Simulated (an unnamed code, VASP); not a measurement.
# Two plane-wave programs on GaN

Contents of INCAR:

```
ALGO = Normal ; DIPOL = 0.5 0.5 0.646
EDIFF = 1E-6 ; ENCUT = 520
GGA = PS ; GGA_COMPAT = False
IDIPOL = 3 ; ISIF = 2
ISMEAR = 0 ; IVDW = 12
LASPH = True ; LCHARG = False
LDIPOL = True ; LREAL = False
LWAVE = False ; NBANDS = 16
NELM = 120 ; NELMDL = -8
PREC = Accurate ; SIGMA = 0.04
```

File KPOINTS:

```
k-points
0
Gamma
  12 12 1
```

POSCAR

```
GaN
1.0
    3.1800180724      0.0000000000      0.0000000000
   -1.5900090362      2.7539764352      0.0000000000
    0.0000000000      0.0000000000     21.4000000000
Ga N
1 1
Direct
    0.0000000000      0.0000000000      0.6452431070
    0.3333333333      0.6666666667      0.6468577800
```

Input for the unnamed code:

```yaml
crystal:
  lattice:
    - [3.1800180724, 0.0, 0.0]
    - [-1.5900090362, 2.7539764352, 0.0]
    - [0.0, 0.0, 21.4]
  atoms:
    - { symbol: Ga, position: [0.0, 0.0, 0.645243107] }
    - { symbol: "N", position: [0.3333333333, 0.6666666667, 0.64685778] }
basis:
  ecutwfc: 420
kpoints:
  mp_grid: { grid: [12, 12, 1] }
hamiltonian:
  xc: pbesol
  dispersion: d3bj
  pseudopotentials: { kind: paw, paw: { folder: soft_1 } }
scf:
  occupations: { method: gaussian, width: 0.04 }
  n_extra_bands: 6
  max_iter: 160
output:
  forces: true
  eigenvalues: true
  write_density: true
  write_potential: true
  elf: true
  volumetric_format: npy
efield:
  axis: 3
  dipole_correction: true
```

Alike in both runs: task single point; functional PBEsol; dispersion D3(BJ); k mesh 12 × 12 × 1; occupations gaussian, width 0.04 eV; no spin polarisation.

```csv
,VASP,unnamed code
version,VASP 6.6.1,unnamed code
potentials or method,"VASP PAW PBE potentials, release 64 (Ga_d, N), cutoff 520 eV","scalar-relativistic, plane waves, PAW"
valence electrons in the cell,18,18
```

|  | VASP | unnamed code | unnamed code less VASP |
| --- | --- | --- | --- |
| gap on the k mesh at the Fermi level (eV) | 2.35 | 2.34 | -0.005 |
| least direct gap on the mesh (eV) | 2.59 | 2.58 | -0.012 |
| rms of the force components (eV/Å) | 0.076 | 0.074 | -0.0023 |

VASP's potentials were made for PBE, not for PBEsol, and the unnamed code warns of the same on its side. Atom by atom the forces differ by 0.002 eV/Å (rms over components). The unnamed code's warnings: xc potential rough in thin density.

Cost of the runs:

|  | unnamed code | VASP |
| --- | --- | --- |
| wall time | 4.1 s | not given |
| run on | 2 threads | 1 core |
| processor | Intel Xeon Platinum 8259CL (Skylake/Cascade Lake) | Intel Xeon Platinum 8488C (Sapphire Rapids) |
| launch command | `dft run input.yaml --threads 2 --pin off --max-ram 5120MiB --backend cpu --events-out ev --progress --plain --runs-dir out` | `mpirun -np 1 vasp_std > vasp.out` |

Each run was timed once on a shared host, so it is rough. A run may also have computed things that aren't shown. The unnamed code was a development build.
